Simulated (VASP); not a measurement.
# Ta2N (P-3m1) in VASP: notebook, part 3 of 3

VASP 6.6.1. Earlier steps stand in the parts before.

### 5 Single point, PBEsol (13.99 Å³/atom)

INCAR

```
SYSTEM = Ta2N
  PREC = Accurate
  ENCUT = 520
  EDIFF = 1E-7
  ISMEAR = 0
  SIGMA = 0.15
  LREAL = .False.
  LASPH = .True.
  NELM = 100
  ALGO = Normal
  ISIF = 2
  LWAVE = .False.
  LCHARG = .False.
  GGA = PS
  NBANDS = 20
```

KPOINTS

```
Automatic mesh
0
Gamma
  18 18 10
  0 0 0
```

POSCAR

```
Ta2N
1.0
    3.1702978822      0.0000000000      0.0000000000
   -1.5851489411      2.7455585036      0.0000000000
    0.0000000000      0.0000000000      4.8207549597
Ta N
2 1
Direct
    0.6666666667      0.3333333333      0.7463700642
    0.3333333333      0.6666666667      0.2536299358
    0.0000000000      0.0000000000      0.0000000000
```

Potentials or basis: VASP PAW PBE potentials, release 64 (Ta_pv, N).

The run is started by

```
cat potpaw_PBE.64/Ta_pv/POTCAR potpaw_PBE.64/N/POTCAR > POTCAR
mpirun -np 1 vasp_std > vasp.out
```

OUTCAR:

```text
SYSTEM = Ta2N
   PREC = Accurate
   ENCUT = 520
   EDIFF = 1E-7
   ISMEAR = 0
   LREAL = .False.
   LASPH = .True.
   NELM = 100
   ISIF = 2
   GGA = PS

 ion  position               nearest neighbor table
   1  0.667  0.333  0.746-   3 2.20   3 2.20   3 2.20   2 3.00   2 3.00   2 3.00   2 3.05   2 3.05
                             2 3.05
   2  0.333  0.667  0.254-   3 2.20   3 2.20   3 2.20   1 3.00   1 3.00   1 3.00   1 3.05   1 3.05
                             1 3.05
   3  0.000  0.000  0.000-   1 2.20   2 2.20   1 2.20   2 2.20   1 2.20   2 2.20

  LATTYP: Found a hexagonal cell.
 ALAT       =     3.1702978822
 C/A-ratio  =     1.5206000000

  Lattice vectors:

 A1 = (   3.1702978822,   0.0000000000,   0.0000000000)
 A2 = (  -1.5851489411,   2.7455585036,   0.0000000000)
 A3 = (   0.0000000000,   0.0000000000,   4.8207549597)

Analysis of symmetry for initial positions (statically):
=====================================================================
 Subroutine PRICEL returns:
 Original cell was already a primitive cell.

 Routine SETGRP: Setting up the symmetry group for a
 hexagonal supercell.

 Subroutine GETGRP returns: Found 12 space group operations
 (whereof 12 operations were pure point group operations)
 out of a pool of 24 trial point group operations.

The static configuration has the point symmetry D_3d.

Analysis of symmetry for dynamics (positions and initial velocities):
=====================================================================
 Subroutine PRICEL returns:
 Original cell was already a primitive cell.

 Routine SETGRP: Setting up the symmetry group for a
 hexagonal supercell.

 Subroutine GETGRP returns: Found 12 space group operations
 (whereof 12 operations were pure point group operations)
 out of a pool of 24 trial point group operations.

The dynamic configuration has the point symmetry D_3d.

 Subroutine INISYM returns: Found 12 space group operations
[... 109 lines left out ...]
   PSTRESS=    0.0 pullay stress
   NELECT =      27.0000    total number of electrons
   NUPDOWN=      -1.0000    fix difference up-down
   EMIN   =  10.00;   EMAX   =-10.00  energy-range for DOS
   EFERMI =   0.00;   METHOD = LEGACY
   ISMEAR =     0;   SIGMA  =   0.15  broadening in eV -4-tet -1-fermi 0-gaus
   EFERMI_NEDOS =   21; number of points for ismear=-14 and -15
   IALGO  =     38    algorithm
   IMIX   =      4    mixing-type and parameters
     AMIX     =   0.40;   BMIX     =  1.00
     AMIX_MAG =   1.60;   BMIX_MAG =  1.00
  volume/ion in A,a.u.               =      13.99        94.39
  Fermi-wavevector in a.u.,A,eV,Ry     =   1.413343  2.670830 27.178148  1.997538
  Thomas-Fermi vector in A             =   2.534998
   LORBIT       =      0    0 simple, 1 ext, 2 COOP (PROOUT), +10 PAW based schemes
   GGA     = PS    functional components
   LHFCALC =     F    Hartree Fock is set to
   AEXX    =    0.0000 exact exchange contribution
   IVDW    =     0    specifies the selected vdW correction
   LEPSILON=     F    determine dielectric tensor
   LRPA    =     F    only Hartree local field effects (RPA)
 non-spin polarized calculation
 Gauss-broadening in eV      SIGMA  =   0.15
  energy-cutoff  :      520.00
  volume of cell :       41.96
 maximum number of plane-waves:      1146
   NGX = 11   NGY = 11   NGZ = 17

 number of electron      27.0000000 magnetization

 Free energy of the ion-electron system (eV)
  ---------------------------------------------------
  ext. energy  EPLUGINS =         0.00000000
  ---------------------------------------------------
  free energy    TOTEN  =       -36.37370221 eV

  energy without entropy =      -36.36020705  energy(sigma->0) =      -36.36695463

 E-fermi :   7.0287     XC(G=0): -12.8336

 val. band max:        7.0262677900   @ k =   0.4444   0.0000   0.5000
 cond. band min:       7.0335433656   @ k =   0.0000   0.3889   0.4000
 fundamental gap:      0.0072755756
 Fermi energy:         7.0286564159

 k-point     1 :       0.0000    0.0000    0.0000
  band No.  band energies     occupation
      1     -28.5759      2.00000
      2     -27.9605      2.00000
      3     -27.9605      2.00000
      4     -27.8262      2.00000
      5     -27.8262      2.00000
      6     -27.6543      2.00000
[... 541 lines left out ...]
     19      11.4187      0.00000
     20      11.6519      0.00000

 [... further k-points ...]
[... 5 lines left out ...]
  --------------------------------------------------------------------------------------
  -------------------------------------------------------------------------------------
  Total       -4.4029960     -4.4029960     -2.9008984      0.0000000      0.0000000      0.0000000
  in kB     -168.1175481   -168.1175481   -110.7636532      0.0000000      0.0000000      0.0000000
  external PRESSURE =    -148.9995831 kB  Pullay stress =       0.0000000 kB

 VOLUME and BASIS-vectors are now :
 -----------------------------------------------------------------------------
  energy-cutoff  :      520.00
  volume of cell :       41.96
      direct lattice vectors                 reciprocal lattice vectors
     3.170297882  0.000000000  0.000000000     0.315427773  0.182112310  0.000000000
    -1.585148941  2.745558504  0.000000000     0.000000000  0.364224619  0.000000000
     0.000000000  0.000000000  4.820754960     0.000000000  0.000000000  0.207436389

 POSITION                                       TOTAL-FORCE (eV/Angst)
 -----------------------------------------------------------------------------------
      1.58515      0.91519      3.59807         0.000000      0.000000      0.481247
     -0.00000      1.83037      1.22269        -0.000000      0.000000     -0.481247
      0.00000      0.00000      0.00000        -0.000000      0.000000      0.000000
 -----------------------------------------------------------------------------------
    total drift:                                0.000000     -0.000000      0.000000

  FREE ENERGIE OF THE ION-ELECTRON SYSTEM (eV)
  ---------------------------------------------------
  free  energy   TOTEN  =       -36.3737022058 eV

  energy  without entropy=      -36.3602070461  energy(sigma->0) =      -36.36695463
```

OSZICAR:

```text
N       E                     dE             d eps       ncg     rms          rms(c)
DAV:   1     0.209339719695E+03    0.20934E+03   -0.14972E+04 13200   0.138E+03
DAV:   2    -0.299511440207E+02   -0.23929E+03   -0.23320E+03 14880   0.394E+02
DAV:   3    -0.393821468010E+02   -0.94310E+01   -0.92354E+01 16716   0.702E+01
DAV:   4    -0.395112999987E+02   -0.12915E+00   -0.12833E+00 16432   0.778E+00
DAV:   5    -0.395127245291E+02   -0.14245E-02   -0.14236E-02 16400   0.679E-01    0.254E+01
DAV:   6    -0.367838319588E+02    0.27289E+01   -0.15092E+01 17428   0.240E+01    0.119E+01
DAV:   7    -0.364437626979E+02    0.34007E+00   -0.16731E+00 15180   0.803E+00    0.638E+00
DAV:   8    -0.363784133830E+02    0.65349E-01   -0.30903E-01 15432   0.413E+00    0.423E-01
DAV:   9    -0.363743041991E+02    0.41092E-02   -0.28217E-02 16560   0.101E+00    0.251E-01
DAV:  10    -0.363738482358E+02    0.45596E-03   -0.49121E-03 17004   0.543E-01    0.784E-02
DAV:  11    -0.363737184817E+02    0.12975E-03   -0.11855E-03 15508   0.197E-01    0.327E-02
DAV:  12    -0.363737026411E+02    0.15841E-04   -0.89256E-05 15100   0.651E-02    0.854E-03
DAV:  13    -0.363737026655E+02   -0.24412E-07   -0.15813E-05 16300   0.217E-02    0.429E-03
DAV:  14    -0.363737021989E+02    0.46661E-06   -0.18891E-06 15844   0.942E-03    0.142E-03
DAV:  15    -0.363737022058E+02   -0.68967E-08   -0.87140E-08  8288   0.238E-03
   1 F= -.36373702E+02 E0= -.36366955E+02  d E =-.134952E-01
```

stdout:

```text
POSCAR found type information on POSCAR TaN
 POSCAR found :  2 types and       3 ions
 scaLAPACK will be used
 -----------------------------------------------------------------------------
|                                                                             |
|                                                                             |
|     You enforced a specific xc type in the INCAR file but a different       |
|     I HOPE YOU KNOW WHAT YOU ARE DOING!                                     |
|                                                                             |
 -----------------------------------------------------------------------------

 LDA part: xc-table for (Slater+PW92), standard interpolation
 POSCAR, INCAR and KPOINTS ok, starting setup
 FFT: planning ... GRIDC
 FFT: planning ... GRID_SOFT
 FFT: planning ... GRID
 WAVECAR not read
 entering main loop
```

It took 77 s on 1 thread of Intel Xeon 6975P-C (Granite Rapids), shared host; peak memory 0.35 GiB.

What came out:

| Item | Value |
| --- | --- |
| Free energy | -36.3737 eV |
| Pressure | -14.9 GPa |
| Largest force | 0.481 eV/Å |
| Band gap on the k mesh | zero (an odd number of electrons rules out a gap without spin polarisation) |

Forces in eV/Å, atoms in the order of the input:
```
Ta   0.000  0.000  0.481
Ta   0.000  0.000 -0.481
N    0.000  0.000  0.000
```

Stress tensor (GPa, compression positive):
```
-16.81   0.00   0.00
  0.00 -16.81   0.00
  0.00   0.00 -11.08
```

Levels at points of the mesh, in eV from the Fermi level:
```csv
k point,band 9,band 10,band 11,band 12,band 13,band 14,band 15,band 16,band 17,band 18
"(0.00, 0.00, 0.00)",-6.02,-6.02,-4.85,-0.37,-0.22,-0.22,0.08,0.08,0.38,1.18
"(0.50, 0.00, 0.00)",-6.27,-6.25,-4.36,-2.59,-1.39,1.62,2.08,3.43,3.77,3.95
"(0.00, 0.00, 0.50)",-6.20,-6.20,-2.52,-2.47,-1.19,-1.19,1.66,1.89,2.22,2.22
"(0.50, 0.00, 0.50)",-6.41,-6.01,-3.10,-2.13,-2.09,-0.03,0.65,2.93,3.19,3.70
```

Caveat: the stress differs along the axes, from -17 to -11 GPa; the PAW data sets were made with another functional, which shifts forces and pressure a little; spin-orbit coupling is left out, which moves the levels of the heavy elements.

### 6 The runs side by side

```csv
cell,gap on the mesh (eV),pressure (GPa),largest force (eV/Å)
"a = 3.076, b = 3.076, c = 5.120 Å, angles 90.0, 90.0, 120.0°, 3 atoms",none,-14.8,0.08
"a = 3.267, b = 3.267, c = 4.539 Å, angles 90.0, 90.0, 120.0°, 3 atoms",none,-13.4,1.04
"a = 3.202, b = 3.202, c = 4.725 Å, angles 90.0, 90.0, 120.0°, 3 atoms",none,-14.5,0.67
"a = 3.170, b = 3.170, c = 4.821 Å, angles 90.0, 90.0, 120.0°, 3 atoms",none,-14.9,0.48
```

Alike in all rows: task single point; level PBEsol; potentials or basis VASP PAW PBE potentials, release 64 (Ta_pv, N); no spin polarisation; k mesh 18 × 18 × 10; cutoff (eV) 520; smearing gaussian 0.15 eV.

Caveats: the PAW data sets were made with another functional, which shifts forces and pressure a little; spin-orbit coupling is left out, which moves the levels of the heavy elements; the stress differs along the axes, from -22 to -11 GPa (at least some runs); the stress differs along the axes, from -23 to 5 GPa (at least some runs); the stress differs along the axes, from -19 to -6 GPa (at least some runs); the stress differs along the axes, from -17 to -11 GPa (at least some runs).

Total energies depend on the potentials used, so only differences within one code and one set of settings carry meaning.
